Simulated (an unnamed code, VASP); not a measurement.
## Cd4SbO in VASP and in the unnamed code

```xyz
6
Lattice="0.0000 4.4901 4.4901 4.4901 0.0000 4.4901 4.4901 4.4901 0.0000" Properties=species:S:1:pos:R:3 pbc="T T T"
Cd    5.4963    7.9741    5.4963
Cd    7.9741    7.9741    7.9741
Cd    7.9741    5.4963    5.4963
Cd    5.4963    5.4963    7.9741
Sb    2.2451    2.2451    2.2451
O     6.7352    6.7352    6.7352
```

Alike in both runs: functional PBE; k mesh 8 × 8 × 8; occupations gaussian, width 0.1 eV; no spin polarisation.

The unnamed code relaxed the structure, and its values are those at the end. VASP's run is a single point on that final structure, the one shown.

|  | VASP | unnamed code |
| --- | --- | --- |
| version | VASP 6.6.1 | unnamed code |
| potentials or method | VASP PAW PBE potentials, release 64 (Cd, Sb, O) | scalar-relativistic, plane waves, PAW |
| plane-wave cutoff (eV) | 520 | 420 |
| valence electrons in the cell | 59 | 101 |

|  | VASP | unnamed code | unnamed code less VASP |
| --- | --- | --- | --- |
| gap on the k mesh at the Fermi level (eV) | none | none | - |
| pressure (GPa) | 0.4 | 0.0 | -0.41 |
| rms of the force components (eV/Å) | 0.033 | 0.000 | -0.0331 |

A gap of «none» marks a metal or a gap that the smearing closes. VASP's potentials hold 59 valence electrons a cell and the unnamed code's 101, so a difference there can come from the potentials and not from the codes.

Neither program's run includes spin-orbit coupling.

Time and hardware:

- unnamed code: 124 s of wall time on 1 thread of an Intel Xeon at 2.7 GHz, started by `dft run input.yaml --threads 1 --pin off --max-ram 2560MiB --backend cpu --events-out ev --progress --plain --runs-dir out`.

Each run was timed once on a host shared with other jobs, which can slow it. The unnamed code's time covers its whole relaxation, of 5 steps. The unnamed code was a development build.
